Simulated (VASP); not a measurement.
# HF in VASP: a series of runs, part 3 of 3

VASP 6.6.1. The steps go on from the part before.

## (6) Single point, PBE+D3(BJ)

This run uses another cell than the first one, of 22.10 Å³/atom.

The input, INCAR:

```
PREC     = Accurate       # precision mode
ENCUT    = 520            # plane-wave cutoff, eV
EDIFF    = 1E-6           # SCF threshold, eV
ISMEAR   = -1             # smearing method
SIGMA    = 0.02           # smearing width, eV
LREAL    = F              # projectors in reciprocal space
LASPH    = T              # aspherical terms in the spheres
NELM     = 120            # most SCF steps
ALGO     = Normal         # electronic algorithm
ISIF     = 2              # what is computed and relaxed
LWAVE    = F              # write WAVECAR
LCHARG   = F              # write CHGCAR
GGA      = PE             # functional
IVDW     = 12             # dispersion correction
NBANDS   = 56             # bands
GGA_COMPAT= F
```

The input, KPOINTS:

```
regular mesh
0
Gamma
  1 1 1
```

The input, POSCAR:

```
HF
1.0
    7.6174120000      0.0000000000      0.0000000000
    0.0000000000      7.6174120000      0.0000000000
    0.0000000000      0.0000000000      7.6174120000
F H
10 10
Direct
    0.0703388500      0.2691202734      0.1449836244
    0.5332125924      0.7454106460      0.8593601081
    0.2651162888      0.5169209700      0.0690129404
    0.6851670882     -0.0077585406      0.1777506586
   -0.0142436828      0.9855709524      0.9733095702
    0.5272656908      0.4364605722      0.4269035205
    0.4163487547      0.0617138734      0.3601091814
    0.2737937767      0.0969620653      0.9707233900
    0.6732601571      0.7756833948      0.4030765305
    0.4416723160      0.0200461784      0.6510741443
    0.1628374571      0.3517730169      0.0888490737
    0.4777081770      0.8443681397      0.7929858592
    0.3609231062      0.5161989400      0.0007482856
    0.7871177245      0.0570797536      0.1253837918
    0.0652977678      1.0693395605      1.0110783032
    0.5586280485      0.5671217469      0.3944646817
    0.3451303409      0.1681410957      0.3751799167
    0.3129540584      0.1822141168      0.8888058044
    0.6969427412      0.8614868147      0.3166429753
    0.5279483373      0.0136004197      0.5562650412
```

Potentials or basis: VASP PAW PBE potentials, release 64 (F, H).

Run with:

```bash
$ cat potpaw_PBE.64/F/POTCAR potpaw_PBE.64/H/POTCAR > POTCAR
$ mpirun -np 1 vasp_gam > vasp.out
```

OUTCAR:

```text
PREC = Accurate
   ENCUT = 520
   EDIFF = 1E-6
   ISMEAR = -1
   LREAL = F
   LASPH = T
   NELM = 120
   ISIF = 2
   GGA = PE
   IVDW = 12
 IVDW          = 12

 ion  position               nearest neighbor table
   1  0.070  0.269  0.145-  11 1.04
   2  0.533  0.745  0.859-  12 1.00
   3  0.265  0.517  0.069-  13 0.90
   4  0.685  0.992  0.178-  14 1.00
   5  0.986  0.986  0.973-  15 0.93
   6  0.527  0.436  0.427-  16 1.05
[... 12 lines left out ...]
  19  0.697  0.861  0.317-   9 0.95
  20  0.528  0.014  0.556-  10 0.98

  LATTYP: Found a simple cubic cell.
 ALAT       =     7.6174120000

  Lattice vectors:

 A1 = (   7.6174120000,   0.0000000000,   0.0000000000)
 A2 = (   0.0000000000,   7.6174120000,   0.0000000000)
 A3 = (   0.0000000000,   0.0000000000,   7.6174120000)

Analysis of symmetry for initial positions (statically):
[... 188 lines left out ...]
 cond. band min:      -0.9862876483   @ k =   0.0000   0.0000   0.0000
 fundamental gap:      6.2661727294
 Fermi energy:        -6.7191795327

 k-point     1 :       0.0000    0.0000    0.0000
  band No.  band energies     occupation
      1     -30.5862      2.00000
      2     -29.4000      2.00000
      3     -28.9384      2.00000
      4     -28.8394      2.00000
      5     -28.1492      2.00000
      6     -28.1107      2.00000
[... 44 lines left out ...]
     51       3.9272      0.00000
     52       4.4876      0.00000
 [bands above 52 left out]

------------------------ aborting loop because EDIFF is reached ----------------------------------------

 Edisp (eV)   -0.31488

 E8    (eV) :    -0.0651

  FORCE on cell =-STRESS in cart. coord.  units (eV):
  Direction    XX          YY          ZZ          XY          YZ          ZX
  --------------------------------------------------------------------------------------
  -------------------------------------------------------------------------------------
  Total       0.29077    -6.64488     2.69495    -0.22791     2.14945    -0.20820
  in kB       1.05400   -24.08659     9.76874    -0.82614     7.79139    -0.75469
  external pressure =       -4.42 kB  Pullay stress =        0.00 kB

 VOLUME and BASIS-vectors are now :
 -----------------------------------------------------------------------------
  energy-cutoff  :      520.00
  volume of cell :      442.00
      direct lattice vectors                 reciprocal lattice vectors
     7.617412000  0.000000000  0.000000000     0.131278182  0.000000000  0.000000000
     0.000000000  7.617412000  0.000000000     0.000000000  0.131278182  0.000000000
     0.000000000  0.000000000  7.617412000     0.000000000  0.000000000  0.131278182

 POSITION                                       TOTAL-FORCE (eV/Angst)
 -----------------------------------------------------------------------------------
      0.53580      2.05000      1.10440         1.250107      1.519484     -0.682148
      4.06170      5.67810      6.54610        -1.012230      1.194088     -0.864001
      2.01950      3.93760      0.52570        -2.446435     -0.076469      1.667028
      5.21920      7.55831      1.35400         1.700729      1.548726     -1.182008
      7.50891      7.50750      7.41410        -2.101812     -1.255924     -0.263482
      4.01640      3.32470      3.25190         0.624514      3.244589     -0.928548
[... 12 lines left out ...]
      5.30890      6.56230      2.41200         0.113359      0.691942     -1.086572
      4.02160      0.10360      4.23730        -1.174901      0.064443      0.633233
 -----------------------------------------------------------------------------------
    total drift:                               -0.000209     -0.004194     -0.006074

  FREE ENERGIE OF THE ION-ELECTRON SYSTEM (eV)
  ---------------------------------------------------
  free  energy   TOTEN  =       -80.1976902798 eV

  energy  without entropy=      -80.1976902798  energy(sigma->0) =      -80.19769028
```

OSZICAR:

```text
N       E                     dE             d eps       ncg     rms          rms(c)
DAV:   1     0.797914464775E+03    0.79791E+03   -0.41228E+04   120   0.125E+03
DAV:   2     0.232526332048E+01   -0.79559E+03   -0.76548E+03   160   0.312E+02
DAV:   3    -0.848059169681E+02   -0.87131E+02   -0.86796E+02   120   0.115E+02
[... 11 lines left out ...]
DAV:  15    -0.798827806344E+02   -0.57361E-04   -0.57792E-05   128   0.467E-02    0.105E-02
DAV:  16    -0.798828042177E+02   -0.23583E-04   -0.89766E-06   120   0.199E-02    0.319E-03
DAV:  17    -0.798828078681E+02   -0.36504E-05   -0.23459E-06   120   0.784E-03    0.132E-03
DAV:  18    -0.798828092518E+02   -0.13837E-05   -0.21070E-07    80   0.256E-03    0.784E-04
DAV:  19    -0.798828095994E+02   -0.34756E-06   -0.12822E-07    96   0.225E-03
   1 F= -.80197690E+02 E0= -.80197690E+02  d E =-.358358E-11
```

Wall time 93 s (1 thread of Intel Xeon 8259CL, shared host); peak memory 0.46 GiB.

What came out:

- Free energy: -80.1977 eV
- Pressure: -0.4 GPa
- Largest force: 3.467 eV/Å
- Dispersion energy per atom: -0.016 eV

Forces on the atoms (eV/Å):
```
F    1.250  1.519 -0.682
F   -1.012  1.194 -0.864
F   -2.446 -0.076  1.667
F    1.701  1.549 -1.182
F   -2.102 -1.256 -0.263
F    0.625  3.245 -0.929
F   -1.272  1.743 -0.829
F    1.323  0.466 -0.555
F   -0.357 -1.277  1.349
F    1.100 -0.394  0.731
H   -1.895 -1.182  1.420
H    0.890 -1.286  0.844
H    2.834  0.483 -1.938
H   -1.205 -1.468  0.526
H    1.021  1.043  0.460
H   -0.502 -3.010  0.952
H    1.098 -1.454 -0.249
H    0.013 -0.593 -0.005
H    0.113  0.692 -1.087
H   -1.175  0.064  0.633
```

Stress tensor (GPa, compression positive):
```
 0.11 -0.08 -0.08
-0.08 -2.41  0.78
-0.08  0.78  0.98
```

Caveat: the k points lie up to 0.82 Å⁻¹ apart, too coarse for converged energies, forces and pressures.

## (7) Summary

| cell | pressure (GPa) | largest force (eV/Å) |
| --- | --- | --- |
| a = 5.988, b = 5.405, c = 5.598 Å, angles 92.9, 93.6, 90.1°, 20 atoms, atomic positions A | 9.5 | 6.05 |
| a = 6.695, b = 5.525, c = 5.569 Å, angles 90.7, 95.7, 84.8°, 20 atoms, atomic positions B | 2.5 | 5.20 |
| a = 6.425, b = 6.348, c = 6.347 Å, angles 91.5, 91.2, 94.0°, 20 atoms, atomic positions C | 4.4 | 4.86 |
| a = 7.617 Å, 20 atoms, atomic positions D | 0.0 | 3.54 |
| a = 7.617 Å, 20 atoms, atomic positions E | -0.4 | 3.47 |

Alike in all rows: task single point; level PBE+D3(BJ); potentials or basis VASP PAW PBE potentials, release 64 (F, H); no spin polarisation; k mesh 1 × 1 × 1; cutoff (eV) 520; smearing fermi-dirac 0.02 eV.

Caveats: all runs use coarse meshes; the atoms stand as in a frame of molecular dynamics (at least some runs).

Total energies depend on the potentials used, so only differences within one code and one set of settings carry meaning.
